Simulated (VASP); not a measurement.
# CoSbH4 (F-43m) in VASP: further runs, part 2 of 2

VASP 6.6.1.

**3. Single point, PBE, collinear spin, ferromagnetic start**

File INCAR:

```
SYSTEM = CoSbH4
PREC = Accurate
ENCUT = 600
EDIFF = 1E-6
ISMEAR = 0
SIGMA = 0.2
LREAL = .FALSE.
LASPH = .TRUE.
NELM = 200
ALGO = Normal
ISIF = 2
LWAVE = .FALSE.
LCHARG = .FALSE.
ISPIN = 2
MAGMOM = 3 0 0 0 0 0
LORBIT = 11
LMAXMIX = 4
GGA = PE
NBANDS = 22
GGA_COMPAT = .FALSE.
```

File KPOINTS:

```
Automatic mesh
0
G
  4 4 4
  0 0 0
```

File POSCAR:

```
CoSbH4
1.0
    0.0000000000      2.9211089005      2.9211089005
    2.9211089005      0.0000000000      2.9211089005
    2.9211089005      2.9211089005      0.0000000000
Co Sb H
1 1 4
Direct
    0.5000000000      0.5000000000      0.5000000000
    0.7500000000      0.7500000000      0.7500000000
    0.1671144516      0.1671144516      0.1671144516
    0.1671144516      0.1671144516      0.4986566451
    0.1671144516      0.4986566451      0.1671144516
    0.4986566451      0.1671144516      0.1671144516
```

Potentials or basis: VASP PAW PBE potentials, release 64 (Co, Sb, H).

Launch:

```
cat potpaw_PBE.64/Co/POTCAR potpaw_PBE.64/Sb/POTCAR potpaw_PBE.64/H/POTCAR > POTCAR
mpirun -np 1 vasp_std > vasp.out
```

OUTCAR:

```text
SYSTEM = CoSbH4
   PREC = Accurate
   ENCUT = 600
   EDIFF = 1E-6
   ISMEAR = 0
   LREAL = .FALSE.
   LASPH = .TRUE.
   NELM = 200
   ISIF = 2
   ISPIN = 2
   LORBIT = 11
   GGA = PE

 ion  position               nearest neighbor table
   1  0.500  0.500  0.500-   2 2.53   2 2.53   2 2.53   2 2.53
   2  0.750  0.750  0.750-   1 2.53   1 2.53   1 2.53   1 2.53
   3  0.167  0.167  0.167-
   4  0.167  0.167  0.499-
   5  0.167  0.499  0.167-
   6  0.499  0.167  0.167-

  LATTYP: Found a face centered cubic cell.
 ALAT       =     5.8422178010

  Lattice vectors:

 A1 = (   0.0000000000,   2.9211089005,   2.9211089005)
 A2 = (   2.9211089005,   0.0000000000,   2.9211089005)
 A3 = (   2.9211089005,   2.9211089005,   0.0000000000)

Analysis of symmetry for initial positions (statically):
[... 580 lines left out ...]
  --------------------------------------------------------------------------------------
  -------------------------------------------------------------------------------------
  Total       -0.1423113     -0.1423113     -0.1423113     -0.0000000     -0.0000000     -0.0000000
  in kB       -4.5737937     -4.5737937     -4.5737937     -0.0000000     -0.0000000     -0.0000000
  external PRESSURE =      -4.5737937 kB  Pullay stress =       0.0000000 kB

 VOLUME and BASIS-vectors are now :
 -----------------------------------------------------------------------------
  energy-cutoff  :      600.00
  volume of cell :       49.85
      direct lattice vectors                 reciprocal lattice vectors
     0.000000000  2.921108901  2.921108901    -0.171167874  0.171167874  0.171167874
     2.921108901  0.000000000  2.921108901     0.171167874 -0.171167874  0.171167874
     2.921108901  2.921108901  0.000000000     0.171167874  0.171167874 -0.171167874

 POSITION                                       TOTAL-FORCE (eV/Angst)
 -----------------------------------------------------------------------------------
      2.92111      2.92111      2.92111        -0.000000     -0.000000     -0.000000
      4.38166      4.38166      4.38166        -0.000000     -0.000000     -0.000000
      0.97632      0.97632      0.97632        -0.003839     -0.003839     -0.003839
      1.94479      1.94479      0.97632         0.003839      0.003839     -0.003839
      1.94479      0.97632      1.94479         0.003839     -0.003839      0.003839
      0.97632      1.94479      1.94479        -0.003839      0.003839      0.003839
 -----------------------------------------------------------------------------------
    total drift:                                0.000000      0.000000      0.000000

  FREE ENERGIE OF THE ION-ELECTRON SYSTEM (eV)
  ---------------------------------------------------
  free  energy   TOTEN  =       -19.1206430731 eV

  energy  without entropy=      -19.0757382208  energy(sigma->0) =      -19.09819065

 total charge

# of ion       s       p       d       tot
------------------------------------------
    1        0.412   0.372   7.460   8.244
    2        1.147   1.194   0.090   2.430
    3        0.405   0.026   0.000   0.431
    4        0.405   0.026   0.000   0.431
    5        0.405   0.026   0.000   0.431
    6        0.405   0.026   0.000   0.431
--------------------------------------------------
tot          3.176   1.670   7.549  12.396

 magnetization (x)

# of ion       s       p       d       tot
------------------------------------------
    1        0.000   0.007   0.525   0.533
    2        0.017  -0.010  -0.002   0.005
    3        0.003   0.000   0.000   0.003
    4        0.003   0.000   0.000   0.003
    5        0.003   0.000   0.000   0.003
    6        0.003   0.000   0.000   0.003
--------------------------------------------------
tot          0.030  -0.002   0.522   0.551
```

OSZICAR:

```text
N       E                     dE             d eps       ncg     rms          rms(c)
DAV:   1     0.803614541541E+02    0.80361E+02   -0.76411E+03   704   0.858E+02
DAV:   2    -0.148909716117E+02   -0.95252E+02   -0.86552E+02   716   0.190E+02
DAV:   3    -0.203125803102E+02   -0.54216E+01   -0.51791E+01   852   0.464E+01
DAV:   4    -0.203954778991E+02   -0.82898E-01   -0.82687E-01   824   0.534E+00
DAV:   5    -0.203977015334E+02   -0.22236E-02   -0.22235E-02   938   0.951E-01    0.142E+01
DAV:   6    -0.328009364118E+02   -0.12403E+02   -0.39801E+01   848   0.100E+02    0.370E+01
DAV:   7    -0.196461446034E+02    0.13155E+02   -0.14553E+01   886   0.711E+01    0.843E+00
DAV:   8    -0.191040983521E+02    0.54205E+00   -0.19215E+00   978   0.172E+01    0.257E+00
DAV:   9    -0.191262028723E+02   -0.22105E-01   -0.21492E-01   866   0.371E+00    0.774E-01
DAV:  10    -0.191207948312E+02    0.54080E-02   -0.12400E-02   956   0.974E-01    0.367E-01
DAV:  11    -0.191206367216E+02    0.15811E-03   -0.25437E-03  1056   0.410E-01    0.251E-01
DAV:  12    -0.191206358031E+02    0.91851E-06   -0.21096E-04  1010   0.142E-01    0.124E-01
DAV:  13    -0.191206545375E+02   -0.18734E-04   -0.86473E-05   892   0.109E-01    0.474E-02
DAV:  14    -0.191206497898E+02    0.47477E-05   -0.13948E-05   934   0.292E-02    0.267E-02
DAV:  15    -0.191206435043E+02    0.62856E-05   -0.55526E-06   892   0.266E-02    0.586E-03
DAV:  16    -0.191206430731E+02    0.43114E-06   -0.15882E-06   698   0.818E-03
   1 F= -.19120643E+02 E0= -.19098191E+02  d E =-.449049E-01  mag=     0.5640
```

Run time: 64 s. Hardware: 1 thread of Intel Xeon (Emerald Rapids), shared host; peak memory 0.24 GiB.

Results:

```yaml
Free_energy: -19.1206 eV
Pressure: -0.5 GPa
Largest_force: 0.007 eV/Å
Net_moment: 0.56 μB per cell
Site_moments: Co +0.53; Sb +0.01; H +0.00 μB
Valence_electrons_inside_the_program's_atomic_spheres: Co 8.24; Sb 2.43; H 0.43
```

Forces on the atoms (eV/Å):
```
Co   0.000  0.000  0.000
Sb   0.000  0.000  0.000
H   -0.004 -0.004 -0.004
H    0.004  0.004 -0.004
H    0.004 -0.004  0.004
H   -0.004  0.004  0.004
```

Caveat: the k points lie up to 0.47 Å⁻¹ apart; a cell with one magnetic atom can't hold antiferromagnetic order, which such compounds often take.
